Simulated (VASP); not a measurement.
# Ag in VASP: single point with r2SCAN+rVV10

Aim: the single point of Ag with r2SCAN+rVV10.

Program: VASP 6.6.1. These are calculated values, not measurements. Logs are shortened: lines on timing, memory, paths and dates and some standing lists are left out, and cuts for length are marked.

## (1) The cell of the first run

The cell holds a slab with vacuum, 4 atoms: a = 2.924 Å, b = 2.924 Å, c = 28.931 Å, α = 90.00°, β = 90.00°, γ = 120.00°.

## (2) Single point, r2SCAN+rVV10

POSCAR

```
Ag
1.0
    2.9235667650      0.0000000000      0.0000000000
   -1.4617833825      2.5318830882      0.0000000000
    0.0000000000      0.0000000000     28.9306388669
Ag
4
Direct
    0.6666666667      0.3333333333      0.5333269436
    0.3333333333      0.6666666667      0.6148536325
    0.0000000000      1.0000000000      0.6951173394
    0.6666666667      0.3333333333      0.7754408880
```

INCAR.step1

```
PREC = Accurate
ENCUT = 440
ISMEAR = 1
SIGMA = 0.1
LREAL = False
LASPH = True
NELM = 120
LDIPOL = True
IDIPOL = 3
DIPOL = 0.5 0.5 0.655
NBANDS = 30
GGA = PE
ALGO = Normal
EDIFF = 1E-5
LWAVE = True
LCHARG = False
GGA_COMPAT = False
NELMDL = -8
```

INCAR.step2

```
PREC = Accurate
ENCUT = 440
EDIFF = 1E-6
ISMEAR = 1
SIGMA = 0.1
LREAL = False
LASPH = True
NELM = 120
ALGO = Normal
ISIF = 2
LWAVE = False
LCHARG = False
LDIPOL = True
IDIPOL = 3
DIPOL = 0.5 0.5 0.655
METAGGA = R2SCAN
LMIXTAU = True
LUSE_VDW = True
IVDW_NL = 2
BPARAM = 11.95
CPARAM = 0.0093
NBANDS = 30
ISTART = 1
GGA_COMPAT = False
```

KPOINTS

```
Automatic mesh
0
Gamma
  15 15 1
```

Potentials or basis: VASP PAW PBE potentials, release 64 (Ag).

Command:

```
cat potpaw_PBE.64/Ag/POTCAR > POTCAR
cp INCAR.step1 INCAR
mpirun -np 1 vasp_std > vasp.out
cp INCAR.step2 INCAR
mpirun -np 1 vasp_std > vasp.out
```

OUTCAR:

```text
PREC = Accurate
   ENCUT = 440
   EDIFF = 1E-6
   ISMEAR = 1
   LREAL = False
   LASPH = True
   NELM = 120
   ISIF = 2
   METAGGA = R2SCAN
   IVDW_NL = 2
   BPARAM = 11.95
   ISTART = 1

 ion  position               nearest neighbor table
   1  0.667  0.333  0.533-   2 2.90   2 2.90   2 2.90
   2  0.333  0.667  0.615-   3 2.87   3 2.87   3 2.87   1 2.90   1 2.90   1 2.90
   3  0.000  0.000  0.695-   2 2.87   2 2.87   2 2.87   4 2.87   4 2.87   4 2.87
   4  0.667  0.333  0.775-   3 2.87   3 2.87   3 2.87

  LATTYP: Found a hexagonal cell.
 ALAT       =     2.9235667650
 C/A-ratio  =     9.8956655320

  Lattice vectors:

 A1 = (   2.9235667650,   0.0000000000,   0.0000000000)
 A2 = (  -1.4617833825,   2.5318830882,   0.0000000000)
 A3 = (   0.0000000000,   0.0000000000,  28.9306388669)

Analysis of symmetry for initial positions (statically):
=====================================================================
 Subroutine PRICEL returns:
 Original cell was already a primitive cell.

 Routine SETGRP: Setting up the symmetry group for a
 hexagonal supercell.

 Subroutine GETGRP returns: Found  6 space group operations
 (whereof  6 operations were pure point group operations)
 out of a pool of 24 trial point group operations.

The static configuration has the point symmetry C_3v.

Analysis of symmetry for dynamics (positions and initial velocities):
=====================================================================
 Subroutine PRICEL returns:
 Original cell was already a primitive cell.

 Routine SETGRP: Setting up the symmetry group for a
 hexagonal supercell.

 Subroutine GETGRP returns: Found  6 space group operations
 (whereof  6 operations were pure point group operations)
 out of a pool of 24 trial point group operations.

The dynamic configuration has the point symmetry C_3v.

 Subroutine INISYM returns: Found  6 space group operations
 (whereof  6 operations are pure point group operations),
 and found     1 'primitive' translations

----------------------------------------------------------------------------------------

                                     Primitive cell

  volume of cell :     214.1483

  direct lattice vectors                    reciprocal lattice vectors
     2.923566765  0.000000000  0.000000000     0.342047944  0.197481472  0.000000000
    -1.461783382  2.531883088  0.000000000     0.000000000  0.394962945  0.000000000
     0.000000000  0.000000000 28.930638867     0.000000000  0.000000000  0.034565431

  length of vectors
     2.923566765  2.923566765 28.930638867     0.394962945  0.394962945  0.034565431

  position of ions in fractional coordinates (direct lattice)
     0.666666667  0.333333333  0.533326944
     0.333333333  0.666666667  0.614853633
     0.000000000  0.000000000  0.695117339
     0.666666667  0.333333333  0.775440888

  ion indices of the primitive-cell ions
   primitive index   ion index
                 1           1
                 2           2
                 3           3
                 4           4

----------------------------------------------------------------------------------------

 KPOINTS: Automatic mesh

Automatic generation of k-mesh.
 Grid dimensions read from file:
 generate k-points for:   15   15    1

 Generating k-lattice:

  Cartesian coordinates                     Fractional coordinates (reciprocal lattice)
     0.022803196  0.013165431  0.000000000     0.066666667  0.000000000  0.000000000
     0.000000000  0.026330863  0.000000000     0.000000000  0.066666667  0.000000000
     0.000000000  0.000000000  0.034565431     0.000000000  0.000000000  1.000000000

  Length of vectors
     0.026330863  0.026330863  0.034565431

  Shift w.r.t. Gamma in fractional coordinates (k-lattice)
     0.000000000  0.000000000  0.000000000

 Subroutine IBZKPT returns following result:
 ===========================================

 Found     27 irreducible k-points:

 Following reciprocal coordinates:
            Coordinates               Weight
  0.000000  0.000000  0.000000      1.000000
  0.066667  0.000000  0.000000      6.000000
  0.133333 -0.000000  0.000000      6.000000
  0.200000  0.000000  0.000000      6.000000
  0.266667 -0.000000  0.000000      6.000000
  0.333333  0.000000  0.000000      6.000000
[... 16 lines left out ...]
  0.333333  0.200000  0.000000     12.000000
  0.400000  0.200000  0.000000      6.000000
 [... further k-points ...]
   k-points           NKPTS =     27   k-points in BZ     NKDIM =     27   number of bands    NBANDS=     30
   number of dos      NEDOS =    301   number of ions     NIONS =      4
   total plane-waves  NPLWV =  80000
   dimension x,y,z NGX =    20 NGY =   20 NGZ =  200
   dimension x,y,z NGXF=    40 NGYF=   40 NGZF=  400
   ions per type =               4
   NGX,Y,Z   is equivalent  to a cutoff of  11.37, 11.37, 11.49 a.u.
   NGXF,Y,Z  is equivalent  to a cutoff of  22.75, 22.75, 22.99 a.u.
 SYSTEM =  unknown system
   PREC   = accura    normal or accurate (medium, high low for compatibility)
   ISTART =      1    job   : 0-new  1-cont  2-samecut
   ICHARG =      0    charge: 1-file 2-atom 10-const
   ISPIN  =      1    spin polarized calculation?
   LNONCOLLINEAR =      F non collinear calculations
   LSORBIT =      F    spin-orbit coupling
   LASPH  =      T    aspherical Exc in radial PAW
   ENCUT  =  440.0 eV  32.34 Ry    5.69 a.u.   5.00  5.00 49.48*2*pi/ulx,y,z
   NELM   =    120;   NELMIN=  2; NELMDL=  0     # of ELM steps
   EDIFF  = 0.1E-05   stopping-criterion for ELM
   LREAL  =      F    real-space projection
   EDIFFG = 0.1E-04   stopping-criterion for IOM
   NSW    =      0    number of steps for IOM
   IBRION =     -1    ionic relax: 0-MD 1-quasi-New 2-CG
   NFREE  =      0    steps in history (QN), initial steepest desc. (CG)
   ISIF   =      2    stress and relaxation
   ISYM   =      2    0-nonsym 1-usesym 2-fastsym
   POTIM  = 0.5000    time-step for ionic-motion
   TEBEG  =    0.0;   TEEND  =   0.0 temperature during run
   PSTRESS=    0.0 pullay stress
   NELECT =      44.0000    total number of electrons
   NUPDOWN=      -1.0000    fix difference up-down
   EMIN   =  10.00;   EMAX   =-10.00  energy-range for DOS
   EFERMI =   0.00;   METHOD = LEGACY
   ISMEAR =     1;   SIGMA  =   0.10  broadening in eV -4-tet -1-fermi 0-gaus
   EFERMI_NEDOS =   21; number of points for ismear=-14 and -15
   IALGO  =     38    algorithm
   IMIX   =      4    mixing-type and parameters
     AMIX     =   0.40;   BMIX     =  1.00
     AMIX_MAG =   1.60;   BMIX_MAG =  1.00
  volume/ion in A,a.u.               =      53.54       361.29
  Fermi-wavevector in a.u.,A,eV,Ry     =   0.966023  1.825519 12.696964  0.933201
  Thomas-Fermi vector in A             =   2.095789
   LORBIT       =      0    0 simple, 1 ext, 2 COOP (PROOUT), +10 PAW based schemes
   METAGGA = R2SCAN    functional components
   LHFCALC =     F    Hartree Fock is set to
   AEXX    =    0.0000 exact exchange contribution
   IVDW_NL    =     2    kernel type
   BPARAM     =11.9500
   IVDW    =     0    specifies the selected vdW correction
   LEPSILON=     F    determine dielectric tensor
   LRPA    =     F    only Hartree local field effects (RPA)
 non-spin polarized calculation
 Methfessel and Paxton  Order N= 1 SIGMA  =   0.10
  energy-cutoff  :      440.00
  volume of cell :      214.15
 maximum number of plane-waves:      4557
 NGX is ok and might be reduce to    20

 dipolmoment           0.000000      0.000000      0.001416 electrons x Angstroem

 number of electron      43.9999999 magnetization

 dipolmoment           0.000000      0.000000     -0.000652 electrons x Angstroem

 Free energy of the ion-electron system (eV)
  ---------------------------------------------------
  ext. energy  EPLUGINS =         0.00000000
  ---------------------------------------------------
  free energy    TOTEN  =       -83.03051471 eV

  energy without entropy =      -83.02910352  energy(sigma->0) =      -83.03004432

 E-fermi :  -0.2853     XC(G=0):  -4.7049

 val. band max:       -0.2874755750   @ k =   0.2000   0.2000   0.0000
 cond. band min:      -0.2603284760   @ k =   0.1333   0.0667   0.0000
 fundamental gap:      0.0271470990
 Fermi energy:        -0.2853416859

 k-point     1 :       0.0000    0.0000    0.0000
  band No.  band energies     occupation
      1      -7.8997      2.00000
      2      -7.0501      2.00000
      3      -6.7301      2.00000
      4      -6.5715      2.00000
      5      -5.5049      2.00000
      6      -5.5049      2.00000
[... 22 lines left out ...]
     29       4.9309      0.00000
     30       6.0280      0.00000

 k-point     2 :       0.0667    0.0000    0.0000
  band No.  band energies     occupation
      1      -7.7788      2.00000
      2      -6.9580      2.00000
      3      -6.6343      2.00000
      4      -6.4868      2.00000
      5      -5.5641      2.00000
      6      -5.5334      2.00000
[... 22 lines left out ...]
     29       5.0255      0.00000
     30       6.1317      0.00000

 k-point     3 :       0.1333   -0.0000    0.0000
  band No.  band energies     occupation
      1      -7.4400      2.00000
      2      -6.7262      2.00000
      3      -6.3839      2.00000
      4      -6.2766      2.00000
      5      -5.7365      2.00000
      6      -5.6169      2.00000
[... 22 lines left out ...]
     29       5.3114      0.00000
     30       6.4429      0.00000

 k-point     4 :       0.2000    0.0000    0.0000
  band No.  band energies     occupation
      1      -6.9909      2.00000
      2      -6.5234      2.00000
      3      -6.2073      2.00000
      4      -6.0824      2.00000
      5      -5.8370      2.00000
      6      -5.6769      2.00000
[... 616 lines left out ...]
     29       7.3980      0.00000
     30       8.0051      0.00000

 k-point    23 :       0.3333    0.2000    0.0000
  band No.  band energies     occupation
      1      -6.5942      2.00000
      2      -6.4450      2.00000
      3      -6.3840      2.00000
      4      -6.0560      2.00000
      5      -5.8972      2.00000
      6      -5.8449      2.00000
[... 22 lines left out ...]
     29       7.4046      0.00000
     30       8.1509      0.00000

 k-point    24 :       0.4000    0.2000    0.0000
  band No.  band energies     occupation
      1      -6.6293      2.00000
      2      -6.4445      2.00000
      3      -6.4127      2.00000
      4      -6.0547      2.00000
      5      -5.9609      2.00000
      6      -5.8582      2.00000
[... 22 lines left out ...]
     29       7.0150      0.00000
     30       7.9126      0.00000

 [... further k-points ...]

------------------------ aborting loop because EDIFF is reached ----------------------------------------

 vacuum level on the upper side and lower side of the slab       (xc-potential included)         0.022         0.043

  FORCE on cell =-STRESS in cart. coord.  units (eV):
  Direction    XX          YY          ZZ          XY          YZ          ZX
  --------------------------------------------------------------------------------------
  -------------------------------------------------------------------------------------
  Total       -2.2436401     -2.2436401     -0.3289992      0.0000000      0.0000000     -0.0000000
  in kB      -16.7860724    -16.7860724     -2.4614481      0.0000000      0.0000000     -0.0000000
  external PRESSURE =     -12.0111977 kB  Pullay stress =       0.0000000 kB

 VOLUME and BASIS-vectors are now :
 -----------------------------------------------------------------------------
  energy-cutoff  :      440.00
  volume of cell :      214.15
      direct lattice vectors                 reciprocal lattice vectors
     2.923566765  0.000000000  0.000000000     0.342047944  0.197481472  0.000000000
    -1.461783382  2.531883088  0.000000000     0.000000000  0.394962945  0.000000000
     0.000000000  0.000000000 28.930638867     0.000000000  0.000000000  0.034565431

 POSITION                                       TOTAL-FORCE (eV/Angst)
 -----------------------------------------------------------------------------------
      1.46178      0.84396     15.42949        -0.000000      0.000000      0.136159
     -0.00000      1.68792     17.78811        -0.000000      0.000000     -0.173131
      0.00000      0.00000     20.11019         0.000000      0.000000      0.065683
      1.46178      0.84396     22.43400        -0.000000     -0.000000     -0.028710
 -----------------------------------------------------------------------------------
    total drift:                                0.000000     -0.000000      0.000574

  FREE ENERGIE OF THE ION-ELECTRON SYSTEM (eV)
  ---------------------------------------------------
  free  energy   TOTEN  =       -83.0305147124 eV

  energy  without entropy=      -83.0291035213  energy(sigma->0) =      -83.03004432

 vacuum level on the upper side and lower side of the slab         4.170         4.184
```

Wall time 33 min (1 thread of Intel Xeon 8259CL, shared host); peak memory 0.64 GiB.

Results:

```yaml
Free_energy: -83.0305 eV
Largest_force: 0.173 eV/Å
Band_gap_on_the_k_mesh: zero (bands 22 and 23 overlap by 6.77 eV)
```

Forces in eV/Å, atoms in the order of the input:
```
Ag   0.000  0.000  0.136
Ag   0.000  0.000 -0.173
Ag   0.000  0.000  0.066
Ag   0.000  0.000 -0.029
```

Caveat: the PAW data sets were made with another functional, which shifts forces and pressure a little.

The gap in the log of VASP goes by the Fermi energy; the results here count the filled bands.